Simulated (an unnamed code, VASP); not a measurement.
**Two plane-wave programs on Sr3Cl2**

INCAR

```
ALGO     = Normal         # electronic algorithm
EDIFF    = 1E-6           # SCF threshold, eV
EDIFFG   = -0.04          # ionic threshold
ENCUT    = 600            # plane-wave cutoff, eV
GGA      = PE             # functional
IBRION   = 2              # ionic algorithm
ISIF     = 3              # what is computed and relaxed
ISMEAR   = 0              # smearing method
LASPH    = T              # aspherical terms in the spheres
LCHARG   = F              # write CHGCAR
LREAL    = F              # projectors in reciprocal space
LWAVE    = F              # write WAVECAR
NELM     = 80             # most SCF steps
NSW      = 90             # ionic steps
PREC     = Accurate       # precision mode
SIGMA    = 0.1            # smearing width, eV
```

Contents of KPOINTS:

```
k-points
0
Gamma
  3 3 3
```

The input POSCAR:

```
Sr3Cl2
1.0
    3.6416943531      2.1025332150      6.6284305980
   -3.6416943531      2.1025332150      6.6284305980
    0.0000000000     -4.2050664302      6.6284305980
Sr Cl
6 4
Direct
    0.0562500000      0.4437500000      0.7500000000
    0.7500000000      0.0562500000      0.4437500000
    0.4437500000      0.7500000000      0.0562500000
    0.9437500000      0.5562500000      0.2500000000
    0.2500000000      0.9437500000      0.5562500000
    0.5562500000      0.2500000000      0.9437500000
    0.8521800000      0.8521800000      0.8521800000
    0.6478200000      0.6478200000      0.6478200000
    0.1478200000      0.1478200000      0.1478200000
    0.3521800000      0.3521800000      0.3521800000
```

Input for the unnamed code:

```yaml
crystal:
  lattice:
    - [3.6416943531, 2.102533215, 6.628430598]
    - [-3.6416943531, 2.102533215, 6.628430598]
    - [0.0, -4.2050664302, 6.628430598]
  atoms:
    - { symbol: Sr, position: [0.05625, 0.44375, 0.75] }
    - { symbol: Sr, position: [0.75, 0.05625, 0.44375] }
    - { symbol: Sr, position: [0.44375, 0.75, 0.05625] }
    - { symbol: Sr, position: [0.94375, 0.55625, 0.25] }
    - { symbol: Sr, position: [0.25, 0.94375, 0.55625] }
    - { symbol: Sr, position: [0.55625, 0.25, 0.94375] }
    - { symbol: Cl, position: [0.85218, 0.85218, 0.85218] }
    - { symbol: Cl, position: [0.64782, 0.64782, 0.64782] }
    - { symbol: Cl, position: [0.14782, 0.14782, 0.14782] }
    - { symbol: Cl, position: [0.35218, 0.35218, 0.35218] }
basis:
  ecutwfc: 420
kpoints:
  mp_grid: { grid: [3, 3, 3] }
hamiltonian:
  xc: pbe
scf:
  occupations: { method: gaussian, width: 0.1 }
  lower_state_search: "off"
output:
  forces: true
  stress: true
  eigenvalues: true
relax:
  adjacent_minimum: "off"
  f_tol: 0.04
  max_steps: 70
  cell: { stress_tol: 0.4 }
```

Alike in both runs: task relaxation of cell and atoms; functional PBE; k mesh 3 × 3 × 3; occupations gaussian, width 0.1 eV; no spin polarisation.

```csv
,VASP,unnamed code
version,VASP 6.6.1,unnamed code
potentials or method,"VASP PAW PBE potentials, release 64 (Sr_sv, Cl)","scalar-relativistic, plane waves, PAW"
plane-wave cutoff (eV),600,420
valence electrons in the cell,88,88
```

```csv
,VASP,unnamed code,unnamed code less VASP
"gap on the k mesh at the Fermi level, each at its own relaxed structure (eV)",none,none,-
relaxed volume (Å³/atom),35.83,35.63,-0.204
relaxed length of the cell vector where the two differ most in proportion (Å),8.366,8.311,-0.0556
```

A gap of «none» marks a metal or a gap that the smearing closes.

Noted on VASP's run: the volume moved by over 15 %.

Cost of the runs:

|  | unnamed code | VASP |
| --- | --- | --- |
| wall time | 20 s | not given |
| run on | 1 thread | 1 core |
| processor | Intel Xeon 6975P-C (Granite Rapids) | AMD EPYC 9R45 (Zen 5) |
| launch command | `dft run input.yaml --threads 1 --pin off --max-ram 2560MiB --backend cpu --events-out ev --progress --plain --runs-dir out` | `mpirun -np 1 vasp_std > vasp.out` |

Each time is that of a single run on a host shared with other jobs, which can slow it. The unnamed code's time covers its whole relaxation, of 5 steps. The unnamed code was a development build. These times show the scale of the cost.
